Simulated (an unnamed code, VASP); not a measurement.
## Ga3As3CO in VASP and in the unnamed code

The input INCAR:

```
ALGO = Normal ; DIPOL = 0.5 0.5 0.323
EDIFF = 1E-6 ; ENCUT = 520
GGA = PE ; IDIPOL = 3
ISIF = 2 ; ISMEAR = 0
IVDW = 12 ; LASPH = True
LCHARG = False ; LDIPOL = True
LREAL = False ; LWAVE = False
NBANDS = 42 ; NELM = 80
PREC = Accurate ; SIGMA = 0.05
```

Contents of KPOINTS:

```
k-points
0
Gamma
  7 5 1
```

The input POSCAR:

```
Ga3As3CO
1.0
    4.0137031111      0.0000000000      0.0000000000
    0.0000000000      5.6762333751      0.0000000000
    0.0000000000      0.0000000000     23.3352699083
Ga As O C
3 3 1 1
Direct
    0.5000000000      0.5000000000      0.1714143447
    0.0000000000      0.0653835255      0.2680035048
    0.5000000000      0.4894639609      0.3228546357
    0.0000000000      0.2500000000      0.1714143447
    0.5000000000      0.8102208698      0.2504948966
    0.0000000000      0.2887573198      0.3593388866
    0.3333333333      1.1220906532      0.4964703624
    0.3333333333      1.1220906532      0.5457519865
```

Input for the unnamed code:

```yaml
crystal:
  lattice:
    - [4.0137031111, 0.0, 0.0]
    - [0.0, 5.6762333751, 0.0]
    - [0.0, 0.0, 23.3352699083]
  atoms:
    - { symbol: Ga, position: [0.5, 0.5, 0.1714143447] }
    - { symbol: As, position: [0.0, 0.25, 0.1714143447] }
    - { symbol: Ga, position: [0.0, 0.0653835255, 0.2680035048] }
    - { symbol: As, position: [0.5, 0.8102208698, 0.2504948966] }
    - { symbol: Ga, position: [0.5, 0.4894639609, 0.3228546357] }
    - { symbol: As, position: [0.0, 0.2887573198, 0.3593388866] }
    - { symbol: O, position: [0.3333333333, 1.1220906532, 0.4964703624] }
    - { symbol: C, position: [0.3333333333, 1.1220906532, 0.5457519865] }
basis:
  ecutwfc: 420
kpoints:
  mp_grid: { grid: [7, 5, 1] }
hamiltonian:
  xc: pbe
  pseudopotentials: { kind: paw, paw: { folder: soft_1 } }
  dispersion: d3bj
scf:
  occupations: { method: gaussian, width: 0.05 }
output:
  forces: true
  eigenvalues: true
efield:
  axis: 3
  dipole_correction: true
  ramp_width: 0.04
```

Alike in both runs: task single point; functional PBE; dispersion D3(BJ); k mesh 7 × 5 × 1; occupations gaussian, width 0.05 eV; no spin polarisation.

|  | VASP | unnamed code |
| --- | --- | --- |
| version | VASP 6.6.1 | unnamed code |
| potentials or method | VASP PAW PBE potentials, release 64 (Ga_d, As, O, C) | scalar-relativistic, plane waves, PAW |
| plane-wave cutoff (eV) | 520 | 420 |
| valence electrons in the cell | 64 | 94 |

VASP gave:

* gap on the k mesh at the Fermi level (eV): 0.40
* least direct gap on the mesh (eV): 0.75
* rms of the force components (eV/Å): 0.380

**Question.** Estimate the unnamed code's values.

**Answer.** gap on the k mesh at the Fermi level (eV): 0.41; least direct gap on the mesh (eV): 0.76; rms of the force components (eV/Å): 0.547.

VASP's potentials hold 64 valence electrons a cell and the unnamed code's 94, so a difference there can come from the potentials and not from the codes.

Noted on VASP's run: the standard files for N, O and F lose accuracy on very short bonds.

How long it took:

|  | VASP | unnamed code |
| --- | --- | --- |
| wall time | not given | 24 s |
| run on | 1 core | 2 threads |
| processor | Intel Xeon Platinum 8259CL (Skylake/Cascade Lake) | Intel Xeon Platinum 8488C (Sapphire Rapids) |
| launch command | `mpirun -np 1 vasp_std > vasp.out` | `dft run input.yaml --threads 2 --pin off --max-ram 6144MiB --backend cpu --events-out ev --progress --plain --runs-dir out` |

Each run was timed once on a shared host, so it is rough. A run may also have computed things that aren't shown. The unnamed code was a development build. These times show the scale of the cost.
